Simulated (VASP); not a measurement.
Wanted: the native input for a VASP 6.6.1 run.

- Task: single point
- Functional: PBEsol
- Potentials or basis: VASP PAW PBE potentials, release 64 (Pt)
- Cutoff: 520 eV
- k mesh: 12 × 12 × 1
- Occupations: methfessel-paxton, width 0.1 eV
- Spin: no spin polarisation
- Dipole correction: yes
- Further INCAR settings: ALGO = Normal; EDIFF = 1e-06; NBANDS = 55

The structure of Pt lies in POSCAR:

```
Pt
1.0
    2.7702307980      0.0000000000      0.0000000000
    0.0000000000      2.7702307980      0.0000000000
    0.0000000000      0.0000000000     31.6707918590
Pt
9
Direct
    0.0000000000      0.0000000000      0.2525986731
    0.5000000000      0.5000000000      0.3144490048
    0.0000000000      0.0000000000      0.3762993366
    0.5000000000      0.5000000000      0.4381496683
    0.0000000000      0.0000000000      0.5000000000
    0.5000000000      0.5000000000      0.5618503317
    0.0000000000      0.0000000000      0.6237006634
    0.5000000000      0.5000000000      0.6855509952
    0.0000000000      0.0000000000      0.7474013269
```

The input as run:

INCAR

```
SYSTEM = Pt
PREC     = Accurate       ! precision mode
ENCUT    = 520            ! plane-wave cutoff, eV
EDIFF    = 1E-6           ! SCF threshold, eV
ISMEAR   = 1              ! smearing method
SIGMA    = 0.1            ! smearing width, eV
LREAL    = .FALSE.        ! projectors in reciprocal space
LASPH    = .TRUE.         ! aspherical terms in the spheres
NELM     = 100            ! most SCF steps
ALGO     = Normal         ! electronic algorithm
ISIF     = 2              ! what is computed and relaxed
LWAVE    = .FALSE.        ! write WAVECAR
LCHARG   = .FALSE.        ! write CHGCAR
LDIPOL   = .TRUE.       
IDIPOL   = 3            
DIPOL    = 0.5 0.5 0.500
GGA      = PS             ! functional
NBANDS   = 55             ! bands
```

KPOINTS

```
Automatic mesh
0
G
  12 12 1
  0 0 0
```

Potentials or basis: VASP PAW PBE potentials, release 64 (Pt).

Launch:

```console
$ cat potpaw_PBE.64/Pt/POTCAR > POTCAR
$ mpirun -np 1 vasp_std > vasp.out
```

It gave:

```
Largest force          : 0.396 eV/Å
Band gap on the k mesh : zero (bands 45 and 46 overlap by 1.60 eV)
```

Caveat: the PAW data sets were made with another functional, which shifts forces and pressure a little; spin-orbit coupling is left out, which moves the levels of the heavy elements.

Run time: 14 min on 1 thread of Intel(R) Xeon(R) Platinum 8488C (Sapphire Rapids), with other jobs on the host, peak memory 0.52 GiB.
